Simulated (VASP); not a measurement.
# GaN in VASP: single point with PBE+D3(BJ)

Aim: the single point of GaN with PBE+D3(BJ).

All numbers are computed with VASP 6.6.1; they aren't measurements. Logs are shortened: lines on timing, memory, paths and dates and some standing lists are left out, and cuts for length are marked.

## (1) The cell of the first run

The cell holds a slab with vacuum, 2 atoms: a = 3.207 Å, b = 3.207 Å, c = 17.500 Å, α = 90.00°, β = 90.00°, γ = 120.00°.

## (2) Single point, PBE+D3(BJ)

Contents of INCAR:

```
SYSTEM = GaN
PREC = Accurate
ENCUT = 520
EDIFF = 1E-6
ISMEAR = 0
SIGMA = 0.05
LREAL = .False.
LASPH = .True.
NELM = 120
ALGO = Normal
ISIF = 2
LWAVE = .False.
LCHARG = .True.
LDIPOL = .True.
IDIPOL = 3
DIPOL = 0.5 0.5 0.257
GGA = PE
IVDW = 12
LELF = .True.
LVHAR = .True.
LVACPOTAV = .True.
NBANDS = 16
GGA_COMPAT = .False.
NELMDL = -8
```

Contents of KPOINTS:

```
regular mesh
0
Gamma
  9 9 1
  0 0 0
```

Contents of POSCAR:

```
GaN
1.0
    3.2065728708      0.0000000000      0.0000000000
   -1.6032864354      2.7769735652      0.0000000000
    0.0000000000      0.0000000000     17.5000000000
Ga N
1 1
Direct
    0.3333333333      0.6666666667      0.2571428571
    0.6666666667      0.3333333333      0.2571428571
```

Potentials or basis: VASP PAW PBE potentials, release 64 (Ga_d, N).

On the command line:

```console
$ cat potpaw_PBE.64/Ga_d/POTCAR potpaw_PBE.64/N/POTCAR > POTCAR
$ mpirun -np 1 vasp_std > vasp.out
```

OUTCAR:

```text
SYSTEM = GaN
   PREC = Accurate
   ENCUT = 520
   EDIFF = 1E-6
   ISMEAR = 0
   LREAL = .False.
   LASPH = .True.
   NELM = 120
   ISIF = 2
   GGA = PE
   IVDW = 12
   NELMDL = -8
 IVDW          = 12

 ion  position               nearest neighbor table
   1  0.333  0.667  0.257-   2 1.85   2 1.85   2 1.85
   2  0.667  0.333  0.257-   1 1.85   1 1.85   1 1.85

  LATTYP: Found a hexagonal cell.
 ALAT       =     3.2065728708
 C/A-ratio  =     5.4575400919

  Lattice vectors:

 A1 = (   3.2065728708,   0.0000000000,   0.0000000000)
 A2 = (  -1.6032864354,   2.7769735652,   0.0000000000)
 A3 = (   0.0000000000,   0.0000000000,  17.5000000000)

Analysis of symmetry for initial positions (statically):
=====================================================================
 Subroutine PRICEL returns:
 Original cell was already a primitive cell.

 Routine SETGRP: Setting up the symmetry group for a
 hexagonal supercell.

 Subroutine GETGRP returns: Found 12 space group operations
 (whereof  6 operations were pure point group operations)
 out of a pool of 24 trial point group operations.

The static configuration has the point symmetry C_3v.
 The point group associated with its full space group is D_3h.

Analysis of symmetry for dynamics (positions and initial velocities):
=====================================================================
 Subroutine PRICEL returns:
 Original cell was already a primitive cell.

 Routine SETGRP: Setting up the symmetry group for a
 hexagonal supercell.

 Subroutine GETGRP returns: Found 12 space group operations
 (whereof  6 operations were pure point group operations)
 out of a pool of 24 trial point group operations.

The dynamic configuration has the point symmetry C_3v.
 The point group associated with its full space group is D_3h.

 Subroutine INISYM returns: Found 12 space group operations
 (whereof  6 operations are pure point group operations),
 and found     1 'primitive' translations

----------------------------------------------------------------------------------------

                                     Primitive cell

  volume of cell :     155.8299

  direct lattice vectors                    reciprocal lattice vectors
     3.206572871  0.000000000  0.000000000     0.311859434  0.180052128  0.000000000
    -1.603286435  2.776973565  0.000000000     0.000000000  0.360104256  0.000000000
     0.000000000  0.000000000 17.500000000     0.000000000  0.000000000  0.057142857

  length of vectors
     3.206572871  3.206572871 17.500000000     0.360104256  0.360104256  0.057142857
[... 74 lines left out ...]
   ISIF   =      2    stress and relaxation
   ISYM   =      2    0-nonsym 1-usesym 2-fastsym
   POTIM  = 0.5000    time-step for ionic-motion
   TEBEG  =    0.0;   TEEND  =   0.0 temperature during run
   PSTRESS=    0.0 pullay stress
   NELECT =      18.0000    total number of electrons
   NUPDOWN=      -1.0000    fix difference up-down
   EMIN   =  10.00;   EMAX   =-10.00  energy-range for DOS
   EFERMI =   0.00;   METHOD = LEGACY
   ISMEAR =     0;   SIGMA  =   0.05  broadening in eV -4-tet -1-fermi 0-gaus
   EFERMI_NEDOS =   21; number of points for ismear=-14 and -15
   IALGO  =     38    algorithm
   IMIX   =      4    mixing-type and parameters
     AMIX     =   0.40;   BMIX     =  1.00
     AMIX_MAG =   1.60;   BMIX_MAG =  1.00
  volume/ion in A,a.u.               =      77.91       525.80
  Fermi-wavevector in a.u.,A,eV,Ry     =   0.797288  1.506656  8.648796  0.635669
  Thomas-Fermi vector in A             =   1.903976
   LORBIT       =      0    0 simple, 1 ext, 2 COOP (PROOUT), +10 PAW based schemes
   GGA     = PE    functional components
   LHFCALC =     F    Hartree Fock is set to
   AEXX    =    0.0000 exact exchange contribution
   IVDW    =    12    specifies the selected vdW correction
   LEPSILON=     F    determine dielectric tensor
   LRPA    =     F    only Hartree local field effects (RPA)
 non-spin polarized calculation
 Gauss-broadening in eV      SIGMA  =   0.05
  energy-cutoff  :      520.00
  volume of cell :      155.83
 maximum number of plane-waves:      4254
 NGX is ok and might be reduce to    24
   NGX = 11   NGY = 11   NGZ = 65

 dipolmoment           0.000000      0.000000      0.000076 electrons x Angstroem

 number of electron      17.9999997 magnetization

 dipolmoment           0.000000      0.000000     -0.000001 electrons x Angstroem

 Free energy of the ion-electron system (eV)
  ---------------------------------------------------
  ext. energy  EPLUGINS =         0.00000000
  ---------------------------------------------------
  free energy    TOTEN  =       -11.45443852 eV

  energy without entropy =      -11.45443852  energy(sigma->0) =      -11.45443852

 E-fermi :  -3.5205     XC(G=0):  -2.4974

 val. band max:       -3.7929208656   @ k =   0.3333   0.3333   0.0000
 cond. band min:      -1.6064309542   @ k =   0.0000   0.0000   0.0000
 fundamental gap:      2.1864899114
 Fermi energy:        -3.5205174505

 k-point     1 :       0.0000    0.0000    0.0000
  band No.  band energies     occupation
      1     -19.0756      2.00000
      2     -17.1497      2.00000
      3     -17.1497      2.00000
      4     -16.9066      2.00000
      5     -16.9066      2.00000
      6     -16.2380      2.00000
[... 205 lines left out ...]
      3     -17.0111      2.00000
      4     -16.9594      2.00000
      5     -16.8454      2.00000
      6     -14.6943      2.00000
[... 8 lines left out ...]
     15       7.3581      0.00000
     16       7.7022      0.00000

------------------------ aborting loop because EDIFF is reached ----------------------------------------

 Edisp (eV)   -0.17734

 E8    (eV) :    -0.0752

  FORCE on cell =-STRESS in cart. coord.  units (eV):
  Direction    XX          YY          ZZ          XY          YZ          ZX
  --------------------------------------------------------------------------------------
  -------------------------------------------------------------------------------------
  Total      -0.05872    -0.05872    -0.01314     0.00000     0.00000     0.00000
  in kB      -0.60369    -0.60369    -0.13507     0.00000     0.00000     0.00000
  external pressure =       -0.45 kB  Pullay stress =        0.00 kB

 VOLUME and BASIS-vectors are now :
 -----------------------------------------------------------------------------
  energy-cutoff  :      520.00
  volume of cell :      155.83
      direct lattice vectors                 reciprocal lattice vectors
     3.206572871  0.000000000  0.000000000     0.311859434  0.180052128  0.000000000
    -1.603286435  2.776973565  0.000000000     0.000000000  0.360104256  0.000000000
     0.000000000  0.000000000 17.500000000     0.000000000  0.000000000  0.057142857

 POSITION                                       TOTAL-FORCE (eV/Angst)
 -----------------------------------------------------------------------------------
     -0.00000      1.85132      4.50000        -0.000000     -0.000000      0.000000
      1.60329      0.92566      4.50000         0.000000      0.000000     -0.000000
 -----------------------------------------------------------------------------------
    total drift:                                0.000006     -0.000004     -0.000021

  FREE ENERGIE OF THE ION-ELECTRON SYSTEM (eV)
  ---------------------------------------------------
  free  energy   TOTEN  =       -11.6317798058 eV

  energy  without entropy=      -11.6317798058  energy(sigma->0) =      -11.63177981

 vacuum level on the upper side and lower side of the slab         1.502         1.502
```

stdout:

```text
POSCAR found type information on POSCAR GaN
 POSCAR found :  2 types and       2 ions
 scaLAPACK will be used
 LDA part: xc-table for (Slater+PW92), standard interpolation
 POSCAR, INCAR and KPOINTS ok, starting setup
 FFT: planning ... GRIDC
 FFT: planning ... GRID_SOFT
 FFT: planning ... GRID
 WAVECAR not read
 entering main loop
 -----------------------------------------------------------------------------
|                                                                             |
|           W    W    AA    RRRRR   N    N  II  N    N   GGGG   !!!           |
|           W    W   A  A   R    R  NN   N  II  NN   N  G    G  !!!           |
|           W    W  A    A  R    R  N N  N  II  N N  N  G       !!!           |
|           W WW W  AAAAAA  RRRRR   N  N N  II  N  N N  G  GGG   !            |
|           WW  WW  A    A  R   R   N   NN  II  N   NN  G    G                |
|           W    W  A    A  R    R  N    N  II  N    N   GGGG   !!!           |
|                                                                             |
|     Did not find any points to average over, which means that no vacuum     |
|     field-free region was found. Please increase the size of  your cell     |
|     in the dimension of the dipole correction to obtain accurate            |
|     workfunction values.                                                    |
|                                                                             |
 -----------------------------------------------------------------------------
```

Run time: 58 s. Hardware: 1 thread of Intel Xeon 8259CL, shared host; peak memory 0.26 GiB.

Results:

```
Free energy                : -11.6318 eV
Band gap on the k mesh     : 2.19 eV (least direct gap 2.48 eV)
Dispersion energy per atom : -0.089 eV
```

Levels at points of the mesh, in eV from the valence-band top:
```
           k point  band 6  band 7  band 8  band 9  band 10  band 11  band 12  band 13
(0.00, 0.00, 0.00)  -12.45   -2.59   -0.30   -0.30     2.19     4.79     5.10     5.92
```
